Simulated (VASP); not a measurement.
# O (Fmmm) in VASP: single point with r2SCAN-based global hybrid with 10 % exact exchange

Aim: the single point of O with r2SCAN-based global hybrid with 10 % exact exchange.

Program: VASP 6.6.1. These are calculated values, not measurements. Logs are shortened: lines on timing, memory, paths and dates and some standing lists are left out, and cuts for length are marked.

## 1. The cell of the first run

Symmetry: Fmmm, No. 69, orthorhombic system. Conventional cell: a = 3.004 Å, b = 3.780 Å, c = 7.798 Å, α = 90.00°, β = 90.00°, γ = 90.00°. O (site symmetry mm2) has 1 O at 1.23 Å within 1.6 Å.

## 2. Single point, r2SCAN-based global hybrid with 10 % exact exchange

The input, POSCAR:

```
O
1.0
    0.0000000000      1.8898850000      3.8988370000
    1.5017730000      0.0000000000      3.8988370000
    1.5017730000      1.8898850000      0.0000000000
O
2
Direct
    0.5789020000      0.5789020000      0.4210980000
    0.4210980000      0.4210980000      0.5789020000
```

The input, INCAR.step1:

```
SYSTEM = O
PREC = Accurate
ENCUT = 580
EDIFF = 1E-5
ISMEAR = -1
SIGMA = 0.05
LREAL = .FALSE.
LASPH = .TRUE.
NELM = 120
ALGO = Normal
ISIF = 2
LWAVE = .TRUE.
LCHARG = .FALSE.
NBANDS = 13
GGA = PE
GGA_COMPAT = .FALSE.
KPAR = 4
```

The input, INCAR.step2:

```
SYSTEM = O
PREC = Accurate
ENCUT = 580
EDIFF = 1E-6
ISMEAR = -1
SIGMA = 0.05
LREAL = .FALSE.
LASPH = .TRUE.
NELM = 120
ALGO = Normal
ISIF = 2
LWAVE = .FALSE.
LCHARG = .FALSE.
METAGGA = R2SCAN
LHFCALC = .TRUE.
AEXX = 0.1
LMIXTAU = .TRUE.
PRECFOCK = Normal
NBANDS = 13
ISTART = 1
GGA_COMPAT = .FALSE.
KPAR = 4
```

The input, KPOINTS:

```
Automatic mesh
0
G
  7 7 7
  0 0 0
```

Potentials or basis: VASP PAW PBE potentials, release 64 (O).

Command:

```
> cat potpaw_PBE.64/O/POTCAR > POTCAR
> cp INCAR.step1 INCAR
> mpirun -np 4 vasp_std > vasp.out
> cp INCAR.step2 INCAR
> mpirun -np 4 vasp_std > vasp.out
```

OUTCAR:

```text
SYSTEM = O
   PREC = Accurate
   ENCUT = 580
   EDIFF = 1E-6
   ISMEAR = -1
   LREAL = .FALSE.
   LASPH = .TRUE.
   NELM = 120
   ISIF = 2
   METAGGA = R2SCAN
   LHFCALC = .TRUE.
   AEXX = 0.1
   PRECFOCK = Normal
   ISTART = 1

 ion  position               nearest neighbor table
   1  0.579  0.579  0.421-   2 1.23
   2  0.421  0.421  0.579-   1 1.23

  LATTYP: Found a face centered orthorhombic cell.
 ALAT       =     3.0035460000
 B/A-ratio  =     1.2584358621
 C/A-ratio  =     2.5961560103

  Lattice vectors:

 A1 = (   0.0000000000,   1.8898850000,   3.8988370000)
 A2 = (   1.5017730000,   0.0000000000,   3.8988370000)
 A3 = (   1.5017730000,   1.8898850000,   0.0000000000)

Analysis of symmetry for initial positions (statically):
=====================================================================
 Subroutine PRICEL returns:
 Original cell was already a primitive cell.

 Routine SETGRP: Setting up the symmetry group for a
 face centered orthorhombic supercell.

 Subroutine GETGRP returns: Found  8 space group operations
 (whereof  8 operations were pure point group operations)
 out of a pool of  8 trial point group operations.

The static configuration has the point symmetry D_2h.

Analysis of symmetry for dynamics (positions and initial velocities):
=====================================================================
 Subroutine PRICEL returns:
 Original cell was already a primitive cell.

 Routine SETGRP: Setting up the symmetry group for a
 face centered orthorhombic supercell.

 Subroutine GETGRP returns: Found  8 space group operations
 (whereof  8 operations were pure point group operations)
 out of a pool of  8 trial point group operations.

The dynamic configuration has the point symmetry D_2h.

 Subroutine INISYM returns: Found  8 space group operations
 (whereof  8 operations are pure point group operations),
 and found     1 'primitive' translations

----------------------------------------------------------------------------------------

                                     Primitive cell

  volume of cell :      22.1312

  direct lattice vectors                    reciprocal lattice vectors
     0.000000000  1.889885000  3.898837000    -0.332939798  0.264566363  0.128243371
     1.501773000  0.000000000  3.898837000     0.332939798 -0.264566363  0.128243371
     1.501773000  1.889885000  0.000000000     0.332939798  0.264566363 -0.128243371

  length of vectors
     4.332735310  4.178067986  2.413915379     0.444174101  0.444174101  0.444174101

  position of ions in fractional coordinates (direct lattice)
     0.578902000  0.578902000  0.421098000
     0.421098000  0.421098000  0.578902000

  ion indices of the primitive-cell ions
   primitive index   ion index
                 1           1
                 2           2

----------------------------------------------------------------------------------------

 KPOINTS: Automatic mesh

Automatic generation of k-mesh.
 Grid dimensions read from file:
 generate k-points for:    7    7    7

 Generating k-lattice:

  Cartesian coordinates                     Fractional coordinates (reciprocal lattice)
    -0.047562828  0.037795195  0.018320482     0.142857143 -0.000000000 -0.000000000
     0.047562828 -0.037795195  0.018320482     0.000000000  0.142857143  0.000000000
     0.047562828  0.037795195 -0.018320482     0.000000000  0.000000000  0.142857143

  Length of vectors
     0.063453443  0.063453443  0.063453443

  Shift w.r.t. Gamma in fractional coordinates (k-lattice)
     0.000000000  0.000000000  0.000000000

 Subroutine IBZKPT returns following result:
 ===========================================

 Found     64 irreducible k-points:

 Following reciprocal coordinates:
            Coordinates               Weight
  0.000000  0.000000  0.000000      1.000000
  0.142857  0.000000  0.000000      8.000000
  0.285714 -0.000000  0.000000      8.000000
  0.428571 -0.000000  0.000000      8.000000
  0.142857  0.142857  0.000000      2.000000
  0.285714  0.142857 -0.000000      8.000000
[... 16 lines left out ...]
  0.000000  0.142857  0.142857      2.000000
  0.285714  0.142857  0.142857      4.000000
 [... further k-points ...]
   k-points           NKPTS =     64   k-points in BZ     NKDIM =    343   number of bands    NBANDS=     13
   number of dos      NEDOS =    301   number of ions     NIONS =      2
   total plane-waves  NPLWV =  25920
   dimension x,y,z NGX =    36 NGY =   36 NGZ =   20
   dimension x,y,z NGXF=    72 NGYF=   72 NGZF=   40
   ions per type =               2
   NGX,Y,Z   is equivalent  to a cutoff of  13.81, 14.32, 13.77 a.u.
   NGXF,Y,Z  is equivalent  to a cutoff of  27.63, 28.65, 27.55 a.u.
 SYSTEM =  O
   PREC   = accura    normal or accurate (medium, high low for compatibility)
   ISTART =      1    job   : 0-new  1-cont  2-samecut
   ICHARG =      0    charge: 1-file 2-atom 10-const
   ISPIN  =      1    spin polarized calculation?
   LNONCOLLINEAR =      F non collinear calculations
   LSORBIT =      F    spin-orbit coupling
   LASPH  =      T    aspherical Exc in radial PAW
   ENCUT  =  580.0 eV  42.63 Ry    6.53 a.u.   8.51  8.20  4.74*2*pi/ulx,y,z
   NELM   =    120;   NELMIN=  2; NELMDL=  0     # of ELM steps
   EDIFF  = 0.1E-05   stopping-criterion for ELM
   LREAL  =      F    real-space projection
   EDIFFG = 0.1E-04   stopping-criterion for IOM
   NSW    =      0    number of steps for IOM
   IBRION =     -1    ionic relax: 0-MD 1-quasi-New 2-CG
   NFREE  =      0    steps in history (QN), initial steepest desc. (CG)
   ISIF   =      2    stress and relaxation
   ISYM   =      3    0-nonsym 1-usesym 2-fastsym
   POTIM  = 0.5000    time-step for ionic-motion
   TEBEG  =    0.0;   TEEND  =   0.0 temperature during run
   PSTRESS=    0.0 pullay stress
   NELECT =      12.0000    total number of electrons
   NUPDOWN=      -1.0000    fix difference up-down
   EMIN   =  10.00;   EMAX   =-10.00  energy-range for DOS
   EFERMI =   0.00;   METHOD = LEGACY
   ISMEAR =    -1;   SIGMA  =   0.05  broadening in eV -4-tet -1-fermi 0-gaus
   EFERMI_NEDOS =   21; number of points for ismear=-14 and -15
   IALGO  =     38    algorithm
   IMIX   =      1    mixing-type and parameters
     AMIX     =   0.40;   BMIX     =  1.00
     AMIX_MAG =   1.60;   BMIX_MAG =  1.00
  volume/ion in A,a.u.               =      11.07        74.67
  Fermi-wavevector in a.u.,A,eV,Ry     =   1.334956  2.522701 24.247050  1.782108
  Thomas-Fermi vector in A             =   2.463698
   LORBIT       =      0    0 simple, 1 ext, 2 COOP (PROOUT), +10 PAW based schemes
   METAGGA = R2SCAN    functional components
   LHFCALC =     T    Hartree Fock is set to
   PRECFOCK=normal    Normal, Fast or Accurate (Low or Medium for compatibility)
   ENCUT4O =  -1.0   cutoff for four orbital integrals eV
   NKREDX  =     1    reduce k-point grid by
   NKREDY  =     1    reduce k-point grid by
   NKREDZ  =     1    reduce k-point grid by
   AEXX    =    0.1000 exact exchange contribution
   HFSCREEN=    0.0000 screening length (either q_TF or 0.3 A-1)
   HFSCREENC=   0.0000 screening length for correlation (either q_TF or 0.3 A-1)
   ENCUTFOCK=  -1.0 apply spherical cutoff to Coloumb kernel
   IVDW    =     0    specifies the selected vdW correction
   LEPSILON=     F    determine dielectric tensor
   LRPA    =     F    only Hartree local field effects (RPA)
 non-spin polarized calculation
  energy-cutoff  :      580.00
  volume of cell :       22.13
 maximum number of plane-waves:       710
 NGX is ok and might be reduce to    36

 number of electron      11.9999998 magnetization

 Free energy of the ion-electron system (eV)
  ---------------------------------------------------
  ext. energy  EPLUGINS =         0.00000000
  ---------------------------------------------------
  free energy    TOTEN  =       -12.85120689 eV

  energy without entropy =      -12.84655977  energy(sigma->0) =      -12.84888333

 E-fermi :  -0.2177     XC(G=0):  -9.2512

 val. band max:       -0.2355395318   @ k =   0.4286  -0.1429   0.2857
 cond. band min:       0.1568388290   @ k =   0.4286   0.0000   0.2857
 fundamental gap:      0.3923783609
 Fermi energy:        -0.2177245399

 k-point     1 :       0.0000    0.0000    0.0000
  band No.  band energies     occupation
      1     -29.5184      2.00000
      2     -16.6685      2.00000
      3      -9.4985      2.00000
      4      -5.8999      2.00000
      5      -5.3650      2.00000
      6       1.4975      0.00000
      7       1.9594      0.00000
      8      11.1996      0.00000
      9      11.6004      0.00000
     10      13.8460      0.00000
     11      19.9274      0.00000
     12      22.7151      0.00000
     13      28.1985      0.00000

 k-point     2 :       0.1429    0.0000    0.0000
  band No.  band energies     occupation
      1     -29.3747      2.00000
      2     -16.5230      2.00000
      3      -9.3445      2.00000
      4      -6.4919      2.00000
      5      -5.5386      2.00000
      6       0.8851      0.00000
      7       1.8193      0.00000
      8      10.9104      0.00000
      9      12.3463      0.00000
     10      14.5281      0.00000
     11      20.5611      0.00000
     12      22.6294      0.00000
     13      26.2650      0.00000

 k-point     3 :       0.2857   -0.0000    0.0000
  band No.  band energies     occupation
      1     -29.0347      2.00000
      2     -16.1622      2.00000
      3      -9.2298      2.00000
      4      -7.7625      2.00000
      5      -5.5418      2.00000
      6      -0.9616      2.00000
      7       1.8487      0.00000
      8      10.5600      0.00000
      9      13.7998      0.00000
     10      16.2181      0.00000
     11      20.2842      0.00000
     12      21.8957      0.00000
     13      24.5339      0.00000
[... 305 lines left out ...]
 k-point    23 :       0.0000    0.1429    0.1429
  band No.  band energies     occupation
      1     -29.2065      2.00000
      2     -16.2908      2.00000
      3      -9.2789      2.00000
      4      -6.7431      2.00000
      5      -6.2284      2.00000
      6       0.5515      0.00000
      7       1.1658      0.00000
      8      11.6112      0.00000
      9      12.3503      0.00000
     10      15.6033      0.00000
     11      20.8151      0.00000
     12      22.3083      0.00000
     13      24.1116      0.00000

 k-point    24 :       0.2857    0.1429    0.1429
  band No.  band energies     occupation
      1     -29.2681      2.00000
      2     -16.4681      2.00000
      3      -9.1310      2.00000
      4      -6.3698      2.00000
      5      -6.0964      2.00000
      6       1.0984      0.00000
      7       1.2261      0.00000
      8      10.2344      0.00000
      9      13.0201      0.00000
     10      14.8346      0.00000
     11      21.2901      0.00000
     12      23.9646      0.00000
     13      25.8553      0.00000

 [... further k-points ...]

------------------------ aborting loop because EDIFF is reached ----------------------------------------

  FORCE on cell =-STRESS in cart. coord.  units (eV):
  Direction    XX          YY          ZZ          XY          YZ          ZX
  --------------------------------------------------------------------------------------
  -------------------------------------------------------------------------------------
  Total       -0.5459910     -0.7341732     -1.7642774      0.0000000      0.0000000      0.0000000
  in kB      -39.5267717    -53.1501337   -127.7240578      0.0000000      0.0000000      0.0000000
  external PRESSURE =     -73.4669877 kB  Pullay stress =       0.0000000 kB

 VOLUME and BASIS-vectors are now :
 -----------------------------------------------------------------------------
  energy-cutoff  :      580.00
  volume of cell :       22.13
      direct lattice vectors                 reciprocal lattice vectors
     0.000000000  1.889885000  3.898837000    -0.332939798  0.264566363  0.128243371
     1.501773000  0.000000000  3.898837000     0.332939798 -0.264566363  0.128243371
     1.501773000  1.889885000  0.000000000     0.332939798  0.264566363 -0.128243371

 POSITION                                       TOTAL-FORCE (eV/Angst)
 -----------------------------------------------------------------------------------
      1.50177      1.88989      4.51409         0.000000      0.000000     -1.383745
      1.50177      1.88989      3.28358         0.000000      0.000000      1.383745
 -----------------------------------------------------------------------------------
    total drift:                                0.000000      0.000000      0.000000

  FREE ENERGIE OF THE ION-ELECTRON SYSTEM (eV)
  ---------------------------------------------------
  free  energy   TOTEN  =       -12.8512068852 eV

  energy  without entropy=      -12.8465597747  energy(sigma->0) =      -12.84888333
```

Wall time 43 min (4 MPI ranks of Intel Xeon Platinum 8259CL at 2.50GHz (Skylake/Cascade Lake), shared host); peak memory 0.18 GiB.

Results:

```yaml
Free_energy: -12.8512 eV
Pressure: -7.3 GPa
Largest_force: 1.384 eV/Å
Band_gap_on_the_k_mesh: zero (bands 6 and 7 overlap by 2.56 eV)
```

Forces in eV/Å, atoms in the order of the input:
```
O    0.000  0.000 -1.384
O    0.000  0.000  1.384
```

Caveat: the k points lie up to 0.40 Å⁻¹ apart, too coarse for converged energies and pressures of a metal; the standard files for N, O and F lose accuracy on very short bonds; spin is off for a triplet molecule; the PAW data sets were made with another functional, which shifts forces and pressure a little.

The gap in the log of VASP goes by the Fermi energy; the results here count the filled bands.